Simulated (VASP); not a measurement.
Write the native input for VASP 6.6.1 that does the following.

- Task: single point
- Functional: LDA
- Potentials or basis: VASP PAW LDA potentials, release 64 (Ag)
- Cutoff: 500 eV
- k mesh: 18 × 18 × 18
- Occupations: gaussian, width 0.1 eV
- Spin: no spin polarisation
- Dipole correction: no
- Further INCAR settings: ALGO = Normal; EDIFF = 1e-06; NBANDS = 12

The structure of Ag lies in POSCAR:

```
Ag
1.0
    0.0000000000      1.9810297361      1.9810297361
    1.9810297361      0.0000000000      1.9810297361
    1.9810297361      1.9810297361      0.0000000000
Ag
1
Direct
    0.0000000000      0.0000000000      0.0000000000
```

These files were run (other wordings do the same):

INCAR

```
SYSTEM = Ag
PREC = Accurate
ENCUT = 500
EDIFF = 1E-6
ISMEAR = 0
SIGMA = 0.1
LREAL = .FALSE.
LASPH = .TRUE.
NELM = 120
ALGO = Normal
ISIF = 2
LWAVE = .FALSE.
LCHARG = .TRUE.
LELF = .TRUE.
LVHAR = .TRUE.
NBANDS = 12
GGA_COMPAT = .FALSE.
```

KPOINTS

```
regular mesh
0
G
  18 18 18
  0 0 0
```

Potentials or basis: VASP PAW LDA potentials, release 64 (Ag).

Launch:

```console
$ cat potpaw_LDA.64/Ag/POTCAR > POTCAR
$ mpirun -np 1 vasp_std > vasp.out
```

It gave:

```json
{
  "Pressure": "4.7 GPa",
  "Band gap on the k mesh": "zero (an odd number of electrons rules out a gap without spin polarisation)"
}
```

Caveat: the cell stands under pressure.

Wall time 16 s on 1 thread of Intel(R) Xeon(R) Processor (Emerald Rapids), on a shared host, peak memory 0.14 GiB.
